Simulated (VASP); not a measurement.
# InSb in VASP: a series of runs, part 2 of 2

VASP 6.6.1. Earlier steps stand in the parts before.

### 3 Single point, PBE (epitaxial 111 strain +1.0%)

INCAR

```
SYSTEM = InSb
  ALGO = Normal
  EDIFF = 1E-6
  ENCUT = 500
  GGA = PE
  GGA_COMPAT = .False.
  ISIF = 2
  ISMEAR = -1
  LASPH = .True.
  LCHARG = .False.
  LREAL = .False.
  LWAVE = .False.
  NBANDS = 21
  NELM = 120
  PREC = Accurate
  SIGMA = 0.02
```

KPOINTS

```
k-points
0
Gamma
  6 6 6
  0 0 0
```

POSCAR

```
InSb
1.0
   -0.0364404643      3.2758676834      3.2758676834
    3.2758676834     -0.0364404643      3.2758676834
    3.2758676834      3.2758676834     -0.0364404643
In Sb
1 1
Direct
   -0.0009524052     -0.0009524052     -0.0009524052
    0.2509524052      0.2509524052      0.2509524052
```

Potentials or basis: VASP PAW PBE potentials, release 64 (In_d, Sb_d_GW).

The run is started by

```bash
> cat potpaw_PBE.64/In_d/POTCAR potpaw_PBE.64/Sb_d_GW/POTCAR > POTCAR
> mpirun -np 1 vasp_std > vasp.out
```

Wall time 60 s (1 thread of Intel Xeon Platinum 8488C (Sapphire Rapids), shared host); peak memory 0.24 GiB.

Results (log left out):

| Item | Value |
| --- | --- |
| Free energy | -6.9426 eV |
| Pressure | 0.8 GPa |
| Largest force | 0.013 eV/Å |
| Band gap on the k mesh | 0.11 eV |

Forces in eV/Å, atoms in the order of the input:
```
In  -0.007 -0.007 -0.007
Sb   0.007  0.007  0.007
```

Stress tensor (GPa, compression positive):
```
0.83 0.27 0.27
0.27 0.83 0.27
0.27 0.27 0.83
```

Levels at points of the mesh, in eV from the valence-band top:
```csv
k point,band 10,band 11,band 12,band 13,band 14,band 15,band 16,band 17,band 18,band 19
"(0.00, 0.00, 0.00)",-14.40,-10.38,-0.45,0.00,0.00,0.11,2.97,2.97,3.09,5.73
"(0.50, 0.00, 0.00)",-14.40,-9.15,-5.36,-0.91,-0.84,0.53,3.86,3.88,6.18,8.00
"(0.50, 0.50, 0.00)",-14.39,-8.59,-5.66,-2.11,-2.01,1.35,1.51,7.85,7.93,8.55
"(0.50, 0.50, 0.50)",-14.40,-9.09,-5.33,-0.96,-0.96,0.36,3.79,3.79,6.09,8.13
```

Caveat: the cell differs from its parent crystal (epitaxial 111 strain +1.0%); semilocal functionals underestimate gaps, and a narrow one can read as zero; spin-orbit coupling is left out, which moves the levels of the heavy elements.

### 4 Single point, HSE06

This run uses another cell than the first one, of 35.27 Å³/atom.

POSCAR

```
InSb
1.0
    0.0000000000      3.2795130175      3.2795130175
    3.2795130175      0.0000000000      3.2795130175
    3.2795130175      3.2795130175      0.0000000000
In Sb
1 1
Direct
    0.0000000000      0.0000000000      0.0000000000
    0.2500000000      0.2500000000      0.2500000000
```

INCAR.step1

```
PREC = Accurate ; ENCUT = 400
EDIFF = 1E-5 ; ISMEAR = -1
SIGMA = 0.02 ; LREAL = False
LASPH = True ; NELM = 120
ALGO = Normal ; ISIF = 2
LWAVE = True ; LCHARG = False
NBANDS = 21 ; GGA = PE
GGA_COMPAT = False
```

INCAR.step2

```
PREC = Accurate ; ENCUT = 400
EDIFF = 1E-6 ; ISMEAR = -1
SIGMA = 0.02 ; LREAL = False
LASPH = True ; NELM = 120
ALGO = Normal ; ISIF = 2
LWAVE = False ; LCHARG = False
GGA = PE ; LHFCALC = True
HFSCREEN = 0.2079 ; PRECFOCK = Normal
NBANDS = 21 ; ISTART = 1
GGA_COMPAT = False
```

KPOINTS

```
regular mesh
0
Gamma
  4 4 4
```

The run is started by

```bash
> cat potpaw_PBE.64/In_d/POTCAR potpaw_PBE.64/Sb_d_GW/POTCAR > POTCAR
> cp INCAR.step1 INCAR
> mpirun -np 1 vasp_std > vasp.out
> cp INCAR.step2 INCAR
> mpirun -np 1 vasp_std > vasp.out
```

Wall time 9.7 min (1 thread of Intel Xeon Platinum 8488C (Sapphire Rapids), shared host); peak memory 0.29 GiB.

Results (log left out):

| Item | Value |
| --- | --- |
| Free energy | -8.1437 eV |
| Pressure | -0.3 GPa |
| Band gap on the k mesh | 0.29 eV |

Levels at points of the mesh, in eV from the valence-band top:
```tsv
k point	band 12	band 13	band 14	band 15	band 16	band 17
(0.00, 0.00, 0.00)	0.00	0.00	0.00	0.29	3.60	3.60
(0.50, 0.00, 0.00)	-5.91	-1.03	-1.03	1.07	4.48	4.48
(0.50, 0.50, 0.00)	-6.25	-2.33	-2.33	1.90	1.92	9.02
```

Caveat: the PAW data sets were made with another functional, which shifts forces and pressure a little; spin-orbit coupling is left out, which moves the levels of the heavy elements.

### 5 Single point, r2SCAN (epitaxial 111 strain +1.0%)

POSCAR

```
InSb
1.0
   -0.0364404643      3.2758676834      3.2758676834
    3.2758676834     -0.0364404643      3.2758676834
    3.2758676834      3.2758676834     -0.0364404643
In Sb
1 1
Direct
   -0.0009524052     -0.0009524052     -0.0009524052
    0.2509524052      0.2509524052      0.2509524052
```

INCAR.step1

```
SYSTEM = InSb
ALGO = Normal
EDIFF = 1E-5
ENCUT = 550
GGA = PE
GGA_COMPAT = .False.
ISMEAR = -1
LASPH = .True.
LCHARG = .False.
LREAL = .False.
LWAVE = .True.
NBANDS = 21
NELM = 120
PREC = Accurate
SIGMA = 0.02
```

INCAR.step2

```
SYSTEM = InSb
ALGO = Normal
EDIFF = 1E-6
ENCUT = 550
GGA_COMPAT = .False.
ISIF = 2
ISMEAR = -1
ISTART = 1
LASPH = .True.
LCHARG = .False.
LMIXTAU = .True.
LREAL = .False.
LWAVE = .False.
METAGGA = R2SCAN
NBANDS = 21
NELM = 120
PREC = Accurate
SIGMA = 0.02
```

KPOINTS

```
k-points
0
Gamma
  6 6 6
  0 0 0
```

The run is started by

```bash
> cat potpaw_PBE.64/In_d/POTCAR potpaw_PBE.64/Sb_d_GW/POTCAR > POTCAR
> cp INCAR.step1 INCAR
> mpirun -np 1 vasp_std > vasp.out
> cp INCAR.step2 INCAR
> mpirun -np 1 vasp_std > vasp.out
```

It took 2.4 min on 1 thread of Intel Xeon Platinum 8488C (Sapphire Rapids), shared host; peak memory 0.26 GiB.

The run converged. Its results:

```
Free energy            : -48.7754 eV
Pressure               : -0.6 GPa
Largest force          : 0.005 eV/Å
Band gap on the k mesh : 0.12 eV
```

Forces in eV/Å, atoms in the order of the input:
```
In  -0.003 -0.003 -0.003
Sb   0.003  0.003  0.003
```

Stress tensor (GPa, compression positive):
```
-0.59  0.28  0.28
 0.28 -0.59  0.28
 0.28  0.28 -0.59
```

Levels at points of the mesh, in eV from the valence-band top:
| k point | band 12 | band 13 | band 14 | band 15 | band 16 | band 17 |
| --- | --- | --- | --- | --- | --- | --- |
| (0.00, 0.00, 0.00) | -0.05 | 0.00 | 0.00 | 0.12 | 3.23 | 3.23 |
| (0.50, 0.00, 0.00) | -5.51 | -0.94 | -0.88 | 0.82 | 4.15 | 4.17 |
| (0.50, 0.50, 0.00) | -5.81 | -2.20 | -2.10 | 1.56 | 1.74 | 8.42 |
| (0.50, 0.50, 0.50) | -5.47 | -1.00 | -1.00 | 0.64 | 4.08 | 4.08 |

Caveat: the cell differs from its parent crystal (epitaxial 111 strain +1.0%); semilocal functionals underestimate gaps, and a narrow one can read as zero; the PAW data sets were made with another functional, which shifts forces and pressure a little; spin-orbit coupling is left out, which moves the levels of the heavy elements.

### 6 Single point, r2SCAN, non-collinear spin, zero start, spin-orbit coupling (epitaxial 111 strain +2.0%)

POSCAR

```
InSb
1.0
   -0.0699120305      3.2751912474      3.2751912474
    3.2751912474     -0.0699120305      3.2751912474
    3.2751912474      3.2751912474     -0.0699120305
In Sb
1 1
Direct
   -0.0017440912     -0.0017440912     -0.0017440912
    0.2517440912      0.2517440912      0.2517440912
```

INCAR.step1

```
PREC = Accurate
ENCUT = 520
ISMEAR = -1
SIGMA = 0.02
LREAL = False
LASPH = True
NELM = 150
LNONCOLLINEAR = True
MAGMOM = 0 0 0 0 0 0
LSORBIT = True
GGA_COMPAT = False
NBANDS = 30
GGA = PE
ALGO = Normal
EDIFF = 1E-4
LWAVE = True
LCHARG = False
```

INCAR.step2

```
PREC = Accurate
ENCUT = 520
EDIFF = 1E-7
ISMEAR = -1
SIGMA = 0.02
LREAL = False
LASPH = True
NELM = 150
ALGO = Normal
ISIF = 2
LWAVE = False
LCHARG = False
LNONCOLLINEAR = True
MAGMOM = 0 0 0 0 0 0
LORBIT = 11
LSORBIT = True
GGA_COMPAT = False
LORBMOM = True
METAGGA = R2SCAN
LMIXTAU = True
NBANDS = 30
ISTART = 1
```

KPOINTS

```
regular mesh
0
Gamma
  6 6 6
```

Potentials or basis: VASP PAW PBE potentials, release 64 (In_d, Sb).

The run is started by

```bash
> cat potpaw_PBE.64/In_d/POTCAR potpaw_PBE.64/Sb/POTCAR > POTCAR
> cp INCAR.step1 INCAR
> mpirun -np 1 vasp_ncl > vasp.out
> cp INCAR.step2 INCAR
> mpirun -np 1 vasp_ncl > vasp.out
```

Wall time 12 min (1 thread of Intel Xeon Platinum 8488C (Sapphire Rapids), shared host); peak memory 0.56 GiB.

It converged, with:

```yaml
Free_energy: -48.8306 eV
Pressure: -1.1 GPa
Net_moment: 0.00 μB per cell
Valence_electrons_inside_the_program's_atomic_spheres: In 11.41; Sb 2.46
```

Stress tensor (GPa, compression positive):
```
-1.08  0.55  0.55
 0.55 -1.08  0.55
 0.55  0.55 -1.08
```

Moments on the atoms (μB; x, y, z):
```
In  0.00 0.00 0.00
Sb  0.00 0.00 0.00
```

Caveat: the cell differs from its parent crystal (epitaxial 111 strain +2.0%); the PAW data sets were made with another functional, which shifts forces and pressure a little.

### 7 The runs side by side

| level | potentials or basis | spin | cell | k mesh | cutoff (eV) | grid for exact exchange (PRECFOCK) | share of exact exchange | screening parameter | gap on the mesh (eV) | pressure (GPa) | largest force (eV/Å) |
| --- | --- | --- | --- | --- | --- | --- | --- | --- | --- | --- | --- |
| PBE | VASP PAW PBE potentials, release 64 (In_d, Sb_d_GW) | off | a = 4.632 Å, angles 61.4°, 2 atoms, atomic positions A | 6 × 6 × 6 | 500 | - | - | - | 0.19 | 0.3 | 0.02 |
| PBE | VASP PAW PBE potentials, release 64 (In_d, Sb_d_GW) | off | a = 4.633 Å, angles 60.7°, 2 atoms, atomic positions B | 6 × 6 × 6 | 500 | - | - | - | 0.11 | 0.8 | 0.01 |
| HSE06 | VASP PAW PBE potentials, release 64 (In_d, Sb_d_GW) | off | a = 4.638 Å, angles 60.0°, 2 atoms, atomic positions C | 4 × 4 × 4 | 400 | Normal | 0.25 | 0.2079 1/Å | 0.29 | -0.3 | - |
| r2SCAN | VASP PAW PBE potentials, release 64 (In_d, Sb_d_GW) | off | a = 4.633 Å, angles 60.7°, 2 atoms, atomic positions B | 6 × 6 × 6 | 550 | - | - | - | 0.12 | -0.6 | 0.01 |
| r2SCAN | VASP PAW PBE potentials, release 64 (In_d, Sb) | non-collinear, zero start, SOC | a = 4.632 Å, angles 61.4°, 2 atoms, atomic positions A | 6 × 6 × 6 | 520 | - | - | - | - | -1.1 | - |

Alike in all rows: task single point; smearing fermi-dirac 0.02 eV.

Caveats: spin-orbit coupling is left out, which moves the levels of the heavy elements (at least some runs); semilocal functionals underestimate gaps, and a narrow one can read as zero (at least some runs); the PAW data sets were made with another functional, which shifts forces and pressure a little (at least some runs).

Absolute energies hang on the potentials; compare differences alone.
